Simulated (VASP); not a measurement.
Runs of VASP 6.6.1 on RbCl. The structure is that of space group Fm-3m (No. 225), or close to it. The cells are those of the table. 

```tsv
task	cell	k mesh	smearing	gap on the mesh (eV)	pressure (GPa)
single point	a = 4.509 Å, angles 60.0°, 2 atoms	6 × 6 × 6	gaussian 0.05 eV	4.86	0.0
relaxation of cell and atoms	relaxed from a = 4.630 Å, angles 60.0°, 2 atoms	6 × 6 × 6	gaussian 0.02 eV	(a)	0.0
single point	a = 4.630 Å, angles 60.0°, 2 atoms	6 × 6 × 6	gaussian 0.1 eV	4.60	-1.4
single point	a = 4.509 Å, angles 60.0°, 2 atoms	8 × 8 × 8	gaussian 0.05 eV	4.86	0.0
single point	a = 4.509 Å, angles 60.0°, 2 atoms	6 × 6 × 6	gaussian 0.02 eV	4.86	0.0
```

Alike in all rows: level LDA; potentials or basis VASP PAW LDA potentials, release 64 (Rb_sv, Cl); no spin polarisation; cutoff (eV) 500.

Fill in the values left out.

(a) 4.85.

A k mesh can miss the band edges, and the runs leave out spin-orbit coupling on Rb.

Wall times with 2 atoms in the input: LDA single point (4 runs), 35 to 61 s each; LDA cell relaxation, 92 s. They ran on one MPI rank of Intel Xeon 8259CL. Launch command: `mpirun -np 1 vasp_std > vasp.out`. This isn't a like-for-like benchmark. The hosts were shared, so the times are rough.
